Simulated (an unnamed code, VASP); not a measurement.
## MgF2 in VASP and in the unnamed code

```
CELL_PARAMETERS angstrom
4.80690 0.00000 0.00000
0.00000 4.80690 0.00000
0.00000 0.00000 3.16796
ATOMIC_POSITIONS crystal
Mg 0.00000 0.00000 0.00000
Mg 0.50000 0.50000 0.50000
F 0.30614 0.30614 0.00000
F 0.19386 0.80614 0.50000
F 0.80614 0.19386 0.50000
F 0.69386 0.69386 0.00000
```

Change from the starting cell: hydrostatic strain +4.0%.

Alike in both runs: task single point; functional PBE; k mesh 6 × 6 × 8; occupations fermi-dirac, width 0.02 eV; no spin polarisation.

|  | VASP | unnamed code |
| --- | --- | --- |
| version | VASP 6.6.1 | unnamed code |
| potentials or method | VASP PAW PBE potentials, release 64 (Mg, F) | plane waves, PAW |
| plane-wave cutoff (eV) | 600 | 420 |
| valence electrons in the cell | 32 | 48 |

The unnamed code gave:

- gap on the k mesh at the Fermi level (eV): 6.39
- pressure (GPa): -5.4
- traceless stress, the component that is largest in VASP (GPa): -0.78
- rms of the force components (eV/Å): 0.016

Which values does VASP return?

gap on the k mesh at the Fermi level (eV): 6.36; pressure (GPa): -6.3; traceless stress, the component that is largest in VASP (GPa): -0.84; rms of the force components (eV/Å): 0.015.

Atom by atom the forces differ by 0.001 eV/Å (rms over components). VASP's potentials hold 32 valence electrons a cell and the unnamed code's 48, so a difference there can come from the potentials and not from the codes.

How long it took:

- unnamed code: 2.2 s of wall time on 2 threads of an AMD EPYC 7R13 (Zen 3), started by `dft run input.yaml --threads 2 --pin off --max-ram 29491MiB --backend cpu --events-out ev --progress --plain --runs-dir out`.

Each time is that of a single run on a shared host, so it is rough. A run may also have computed things that aren't shown. The unnamed code was a development build. These times show the scale of the cost.
